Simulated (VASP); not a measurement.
Input of a VASP 6.6.1 run:

INCAR

```
  PREC = Accurate
  ENCUT = 520
  EDIFF = 1E-7
  ISMEAR = 0
  SIGMA = 0.15
  LREAL = False
  LASPH = True
  NELM = 100
  ALGO = Normal
  ISIF = 2
  LWAVE = False
  LCHARG = False
  GGA = PE
  NBANDS = 16
```

The input KPOINTS:

```
Automatic mesh
0
Gamma
  16 16 16
```

The input POSCAR:

```
GaSb
1.0
   -2.7014000000      2.7014000000      1.3914000000
    2.7014000000     -2.7014000000      1.3914000000
    2.7014000000      2.7014000000     -1.3914000000
Ga Sb
1 1
Direct
    0.2500000000      0.7500000000      0.5000000000
    0.0000000000      0.0000000000      0.0000000000
```

Potentials or basis: VASP PAW PBE potentials, release 64 (Ga_d, Sb).

Command:

```sh
$ cat potpaw_PBE.64/Ga_d/POTCAR potpaw_PBE.64/Sb/POTCAR > POTCAR
$ mpirun -np 1 vasp_std > vasp.out
```

(1) What does it give for the band gap on the k mesh?

(2) Estimate the pressure.

Results:

(1) zero (bands 9 and 10 overlap by 4.79 eV).

(2) 14.6 GPa.

Caveat: the stress differs along the axes, from 10 to 23 GPa; spin-orbit coupling is left out, which moves the levels of the heavy elements.

The PBE single point behind this (2 atoms in its input) took 1.9 min on one MPI rank of AMD EPYC 9R45 (Zen 5). The host was shared with other jobs.
